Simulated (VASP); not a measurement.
# CoC2Se2N2 (C2/m) in VASP: single point with PBEsol

Aim: the single point of CoC2Se2N2 with PBEsol.

Everything below comes from runs of VASP 6.6.1. Logs are shortened: lines on timing, memory, paths and dates and some standing lists are left out, and cuts for length are marked.

### 1 The cell of the first run

It takes space group C2/m (No. 12, monoclinic). Conventional cell: a = 10.893 Å, b = 3.830 Å, c = 6.339 Å, α = 90.00°, β = 105.86°, γ = 90.00°. Within 2.8 Å of Co (site symmetry 2/m) lie 2 N at 2.09 Å and 4 Se at 2.65 Å. Within 1.6 Å of C (site symmetry m) lie 1 N at 1.17 Å. Within 1.6 Å of N (site symmetry m) lie 1 C at 1.17 Å. Within 2.3 Å of Se (site symmetry m) lie 1 C at 1.70 Å.

### 2 Single point, PBEsol

POSCAR reads:

```
CoC2Se2N2
1.0
    0.0000000000      3.8295104800      0.0000000000
    5.4465341500     -1.9147557400      0.0000000000
    1.7325548700      0.0000000000     -6.0975335500
Co C N Se
1 2 2 2
Direct
    0.0000000000      0.0000000000      0.0000000000
    0.7644300000      0.5288600000      0.7813800000
    0.2355700000      0.4711400000      0.2186200000
    0.8619500000      0.7239000000      0.8270600000
    0.1380500000      0.2761000000      0.1729400000
    0.6185200000      0.2370400000      0.7319400000
    0.3814800000      0.7629600000      0.2680600000
```

INCAR.step1 reads:

```
ALGO = Normal ; EDIFF = 1E-6
ENCUT = 520 ; GGA = PS
ISIF = 2 ; ISMEAR = -1
LASPH = True ; LCHARG = True
LMAXMIX = 4 ; LREAL = False
LWAVE = False ; NBANDS = 28
NELM = 100 ; PREC = Accurate
SIGMA = 0.1
```

KPOINTS.step1 reads:

```
k-points
0
Gamma
  7 7 4
```

INCAR.step2 reads:

```
ALGO = Normal ; EDIFF = 1E-6
ENCUT = 520 ; GGA = PS
ICHARG = 11 ; ISIF = 2
ISMEAR = -5 ; LASPH = True
LCHARG = False ; LMAXMIX = 4
LORBIT = 11 ; LREAL = False
LWAVE = False ; NBANDS = 28
NEDOS = 2001 ; NELM = 100
PREC = Accurate ; SIGMA = 0.1
```

KPOINTS.step2 reads:

```
k-points
0
Gamma
  11 11 6
```

Potentials or basis: VASP PAW PBE potentials, release 64 (Co, C, N, Se).

Started as:

```bash
$ cat potpaw_PBE.64/Co/POTCAR potpaw_PBE.64/C/POTCAR potpaw_PBE.64/N/POTCAR potpaw_PBE.64/Se/POTCAR > POTCAR
$ cp INCAR.step1 INCAR
$ cp KPOINTS.step1 KPOINTS
$ mpirun -np 1 vasp_std > vasp.out
$ cp INCAR.step2 INCAR
$ cp KPOINTS.step2 KPOINTS
$ mpirun -np 1 vasp_std > vasp.out
```

OUTCAR:

```text
EDIFF = 1E-6
   ENCUT = 520
   GGA = PS
   ICHARG = 11
   ISIF = 2
   ISMEAR = -5
   LASPH = True
   LORBIT = 11
   LREAL = False
   NELM = 100
   PREC = Accurate

 ion  position               nearest neighbor table
   1  0.000  0.000  0.000-   4 2.09   5 2.09   6 2.65   7 2.65   7 2.65   6 2.65
   2  0.764  0.529  0.781-   4 1.17   6 1.70
   3  0.236  0.471  0.219-   5 1.17   7 1.70
   4  0.862  0.724  0.827-   2 1.17   1 2.09
   5  0.138  0.276  0.173-   3 1.17   1 2.09
   6  0.619  0.237  0.732-   2 1.70   1 2.65   1 2.65
   7  0.381  0.763  0.268-   3 1.70   1 2.65   1 2.65

  LATTYP: Found a base centered monoclinic cell.
 ALAT       =    10.8930683000
 B/A-ratio  =     0.3515548030
 C/A-ratio  =     0.5819205848
 COS(beta)  =    -0.2733210313

  Lattice vectors:

 A1 = (  -5.4465341500,  -1.9147547400,   0.0000000000)
 A2 = (  -5.4465341500,   1.9147557400,   0.0000000000)
 A3 = (   1.7325548700,   0.0000000000,  -6.0975335500)

Analysis of symmetry for initial positions (statically):
=====================================================================
 Subroutine PRICEL returns:
 Original cell was already a primitive cell.

 Routine SETGRP: Setting up the symmetry group for a
 base centered monoclinic supercell.

 Subroutine GETGRP returns: Found  4 space group operations
 (whereof  4 operations were pure point group operations)
 out of a pool of  4 trial point group operations.

The static configuration has the point symmetry C_2h.

Analysis of symmetry for dynamics (positions and initial velocities):
=====================================================================
 Subroutine PRICEL returns:
 Original cell was already a primitive cell.

 Routine SETGRP: Setting up the symmetry group for a
 base centered monoclinic supercell.

 Subroutine GETGRP returns: Found  4 space group operations
 (whereof  4 operations were pure point group operations)
 out of a pool of  4 trial point group operations.

The dynamic configuration has the point symmetry C_2h.

 Subroutine INISYM returns: Found  4 space group operations
 (whereof  4 operations are pure point group operations),
 and found     1 'primitive' translations

----------------------------------------------------------------------------------------

                                     Primitive cell

  volume of cell :     127.1797

  direct lattice vectors                    reciprocal lattice vectors
     0.000000000  3.829510480  0.000000000     0.091801523  0.261129981  0.026084510
     5.446534150 -1.914755740  0.000000000     0.183602998  0.000000000  0.052169007
     1.732554870  0.000000000 -6.097533550     0.000000000  0.000000000 -0.164000738

  length of vectors
     3.829510480  5.773302676  6.338900675     0.278023000  0.190870810  0.164000738

  position of ions in fractional coordinates (direct lattice)
     0.000000000  0.000000000  0.000000000
     0.764430000  0.528860000  0.781380000
     0.235570000  0.471140000  0.218620000
     0.861950000  0.723900000  0.827060000
     0.138050000  0.276100000  0.172940000
     0.618520000  0.237040000  0.731940000
     0.381480000  0.762960000  0.268060000

  ion indices of the primitive-cell ions
   primitive index   ion index
                 1           1
                 2           2
                 3           3
                 4           4
                 5           5
                 6           6
                 7           7

----------------------------------------------------------------------------------------

 KPOINTS: k-points

Automatic generation of k-mesh.
 Grid dimensions read from file:
 generate k-points for:   11   11    6

 Generating k-lattice:

  Cartesian coordinates                     Fractional coordinates (reciprocal lattice)
     0.008345593  0.023739089  0.002371319     0.090909091  0.000000000  0.000000000
     0.016691182  0.000000000  0.004742637     0.000000000  0.090909091  0.000000000
     0.000000000  0.000000000 -0.027333456     0.000000000  0.000000000  0.166666667

  Length of vectors
     0.025274818  0.017351892  0.027333456

  Shift w.r.t. Gamma in fractional coordinates (k-lattice)
     0.000000000  0.000000000  0.000000000

 TETIRR: Found   2174 inequivalent tetrahedra from     4356

 Subroutine IBZKPT returns following result:
 ===========================================

 Found    204 irreducible k-points:

 Following reciprocal coordinates:
            Coordinates               Weight
  0.000000  0.000000  0.000000      1.000000
  0.090909  0.000000  0.000000      4.000000
  0.181818  0.000000  0.000000      4.000000
  0.272727  0.000000  0.000000      4.000000
  0.363636  0.000000  0.000000      4.000000
  0.454545  0.000000  0.000000      4.000000
[... 16 lines left out ...]
 -0.454545  0.181818 -0.000000      4.000000
 -0.363636  0.181818 -0.000000      2.000000
 [... further k-points ...]
   k-points           NKPTS =    204   k-points in BZ     NKDIM =    204   number of bands    NBANDS=     28
   number of dos      NEDOS =   2001   number of ions     NIONS =      7
   total plane-waves  NPLWV =  64512
   dimension x,y,z NGX =    28 NGY =   48 NGZ =   48
   dimension x,y,z NGXF=    56 NGYF=   96 NGZF=   96
   ions per type =               1   2   2   2
   NGX,Y,Z   is equivalent  to a cutoff of  12.16, 13.82, 12.59 a.u.
   NGXF,Y,Z  is equivalent  to a cutoff of  24.31, 27.64, 25.18 a.u.
 SYSTEM =  unknown system
   PREC   = accura    normal or accurate (medium, high low for compatibility)
   ISTART =      0    job   : 0-new  1-cont  2-samecut
   ICHARG =     11    charge: 1-file 2-atom 10-const
   ISPIN  =      1    spin polarized calculation?
   LNONCOLLINEAR =      F non collinear calculations
   LSORBIT =      F    spin-orbit coupling
   LASPH  =      T    aspherical Exc in radial PAW
   ENCUT  =  520.0 eV  38.22 Ry    6.18 a.u.   7.12 10.73 11.79*2*pi/ulx,y,z
   NELM   =    100;   NELMIN=  2; NELMDL=  0     # of ELM steps
   EDIFF  = 0.1E-05   stopping-criterion for ELM
   LREAL  =      F    real-space projection
[... 7 lines left out ...]
   TEBEG  =    0.0;   TEEND  =   0.0 temperature during run
   PSTRESS=    0.0 pullay stress
   NELECT =      39.0000    total number of electrons
   NUPDOWN=      -1.0000    fix difference up-down
   EMIN   =  10.00;   EMAX   =-10.00  energy-range for DOS
   EFERMI =   0.00;   METHOD = LEGACY
   ISMEAR =    -5;   SIGMA  =   0.10  broadening in eV -4-tet -1-fermi 0-gaus
   EFERMI_NEDOS =   21; number of points for ismear=-14 and -15
   IALGO  =     38    algorithm
   IMIX   =      4    mixing-type and parameters
     AMIX     =   0.40;   BMIX     =  1.00
     AMIX_MAG =   1.60;   BMIX_MAG =  1.00
  volume/ion in A,a.u.               =      18.17       122.61
  Fermi-wavevector in a.u.,A,eV,Ry     =   1.103970  2.086200 16.582087  1.218749
  Thomas-Fermi vector in A             =   2.240436
   LORBIT       =     11    0 simple, 1 ext, 2 COOP (PROOUT), +10 PAW based schemes
   GGA     = PS    functional components
   LHFCALC =     F    Hartree Fock is set to
   AEXX    =    0.0000 exact exchange contribution
   IVDW    =     0    specifies the selected vdW correction
   LEPSILON=     F    determine dielectric tensor
   LRPA    =     F    only Hartree local field effects (RPA)
 non-spin polarized calculation
 Fermi weights with tetrahedron method with Bloechl corrections
  energy-cutoff  :      520.00
  volume of cell :      127.18
 maximum number of plane-waves:      3444

 number of electron      39.0000005 magnetization

 Free energy of the ion-electron system (eV)
  ---------------------------------------------------
  ext. energy  EPLUGINS =         0.00000000
  ---------------------------------------------------
  free energy    TOTEN  =       -48.23013538 eV

  energy without entropy =      -48.23013538  energy(sigma->0) =      -48.23013538

 E-fermi :   2.3253     XC(G=0):  -8.9237

 val. band max:        2.3259214363   @ k =   0.4545   0.0000   0.1667
 cond. band min:       2.3211766515   @ k =   0.0000   0.2727   0.1667
 fundamental gap:     -0.0047447848
 Fermi energy:         2.3253084370

 k-point     1 :       0.0000    0.0000    0.0000
  band No.  band energies     occupation
      1     -16.6537      2.00000
      2     -16.3187      2.00000
      3     -12.9720      2.00000
      4     -12.8371      2.00000
      5      -6.5124      2.00000
      6      -5.9446      2.00000
[... 20 lines left out ...]
     27       7.2134      0.00000
     28       7.6257      0.00000

 k-point     2 :       0.0909    0.0000    0.0000
  band No.  band energies     occupation
      1     -16.6415      2.00000
      2     -16.3201      2.00000
      3     -12.9622      2.00000
      4     -12.8304      2.00000
      5      -6.4672      2.00000
      6      -5.9087      2.00000
[... 20 lines left out ...]
     27       7.1410      0.00000
     28       7.9856      0.00000

 k-point     3 :       0.1818    0.0000    0.0000
  band No.  band energies     occupation
      1     -16.6074      2.00000
      2     -16.3257      2.00000
      3     -12.9354      2.00000
      4     -12.8122      2.00000
      5      -6.3380      2.00000
      6      -5.8085      2.00000
[... 20 lines left out ...]
     27       7.2269      0.00000
     28       8.2000      0.00000

 k-point     4 :       0.2727    0.0000    0.0000
  band No.  band energies     occupation
      1     -16.5574      2.00000
      2     -16.3382      2.00000
      3     -12.8985      2.00000
      4     -12.7880      2.00000
      5      -6.1435      2.00000
      6      -5.6693      2.00000
[... 20 lines left out ...]
     27       7.3967      0.00000
     28       8.2502      0.00000

 k-point     5 :       0.3636    0.0000    0.0000
  band No.  band energies     occupation
      1     -16.5002      2.00000
      2     -16.3608      2.00000
      3     -12.8627      2.00000
      4     -12.7653      2.00000
      5      -5.9148      2.00000
      6      -5.5424      2.00000
[... 20 lines left out ...]
     27       7.5338      0.00000
     28       8.1042      0.00000

 k-point     6 :       0.4545    0.0000    0.0000
  band No.  band energies     occupation
      1     -16.4451      2.00000
      2     -16.3953      2.00000
      3     -12.8405      2.00000
      4     -12.7516      2.00000
      5      -5.7093      2.00000
      6      -5.5053      2.00000
[... 463 lines left out ...]
      5      -5.5692      2.00000
      6      -5.4106      2.00000
[... 20 lines left out ...]
     27       7.7519      0.00000
     28       8.0930      0.00000

 k-point    22 :       0.4545    0.1818   -0.0000
  band No.  band energies     occupation
      1     -16.4329      2.00000
      2     -16.4034      2.00000
      3     -12.8528      2.00000
      4     -12.7564      2.00000
      5      -5.7101      2.00000
      6      -5.2982      2.00000
[... 20 lines left out ...]
     27       7.6169      0.00000
     28       7.9458      0.00000

 k-point    23 :      -0.4545    0.1818   -0.0000
  band No.  band energies     occupation
      1     -16.4536      2.00000
      2     -16.3901      2.00000
      3     -12.8369      2.00000
      4     -12.7407      2.00000
      5      -5.9065      2.00000
      6      -5.3882      2.00000
[... 20 lines left out ...]
     27       7.5331      0.00000
     28       7.8634      0.00000

 k-point    24 :      -0.3636    0.1818   -0.0000
  band No.  band energies     occupation
      1     -16.5091      2.00000
      2     -16.3588      2.00000
      3     -12.8505      2.00000
      4     -12.7474      2.00000
      5      -6.0981      2.00000
      6      -5.5541      2.00000
[... 20 lines left out ...]
     27       7.6808      0.00000
     28       7.6963      0.00000

 [... further k-points ...]

------------------------ aborting loop because EDIFF is reached ----------------------------------------

  FORCE on cell =-STRESS in cart. coord.  units (eV):
  Direction    XX          YY          ZZ          XY          YZ          ZX
  --------------------------------------------------------------------------------------
  -------------------------------------------------------------------------------------
  Total        4.5566508     -3.8355634     -4.6460294     -0.0000004      0.0000002     -0.5012579
  in kB       57.4035348    -48.3194580    -58.5295045     -0.0000051      0.0000021     -6.3147209
  external PRESSURE =     -16.4818092 kB  Pullay stress =       0.0000000 kB

 VOLUME and BASIS-vectors are now :
 -----------------------------------------------------------------------------
  energy-cutoff  :      520.00
  volume of cell :      127.18
      direct lattice vectors                 reciprocal lattice vectors
     0.000000000  3.829510480  0.000000000     0.091801523  0.261129981  0.026084510
     5.446534150 -1.914755740  0.000000000     0.183602998  0.000000000  0.052169007
     1.732554870  0.000000000 -6.097533550     0.000000000  0.000000000 -0.164000738

 POSITION                                       TOTAL-FORCE (eV/Angst)
 -----------------------------------------------------------------------------------
      0.00000      0.00000      0.00000        -0.000000      0.000000      0.000000
      4.23424      1.91475     -4.76449         2.892764     -0.000000     -0.872501
      2.94485     -0.00000     -1.33304        -2.892764      0.000000      0.872501
      5.37567      1.91475     -5.04303         2.156394     -0.000000     -1.017427
      1.80342     -0.00000     -1.05451        -2.156394      0.000000      1.017427
      2.55917      1.91476     -4.46303        -3.698434      0.000000     -0.155069
      4.61992     -0.00000     -1.63450         3.698434     -0.000000      0.155069
 -----------------------------------------------------------------------------------
    total drift:                                0.000000     -0.000000     -0.000000

  FREE ENERGIE OF THE ION-ELECTRON SYSTEM (eV)
  ---------------------------------------------------
  free  energy   TOTEN  =       -48.2301353800 eV

  energy  without entropy=      -48.2301353800  energy(sigma->0) =      -48.23013538

 total charge

# of ion       s       p       d       tot
------------------------------------------
    1        0.291   0.321   7.290   7.901
    2        0.920   1.751   0.000   2.671
    3        0.920   1.751   0.000   2.671
    4        1.279   2.549   0.000   3.828
    5        1.279   2.549   0.000   3.828
    6        1.474   2.356   0.102   3.932
    7        1.474   2.356   0.102   3.932
--------------------------------------------------
tot          7.635  13.633   7.494  28.761
```

Wall time 9.8 min (1 thread of Intel Xeon Platinum 8488C (Sapphire Rapids), shared host); peak memory 0.79 GiB.

What came out:

```
Valence electrons inside the program's atomic spheres : Co 7.90; C 2.67; N 3.83; Se 3.93
```

Caveat: the PAW data sets were made with another functional, which shifts forces and pressure a little; the run has no spin polarisation. Spin polarisation is off, so any magnetic state and its effect on volume and gap are missing.
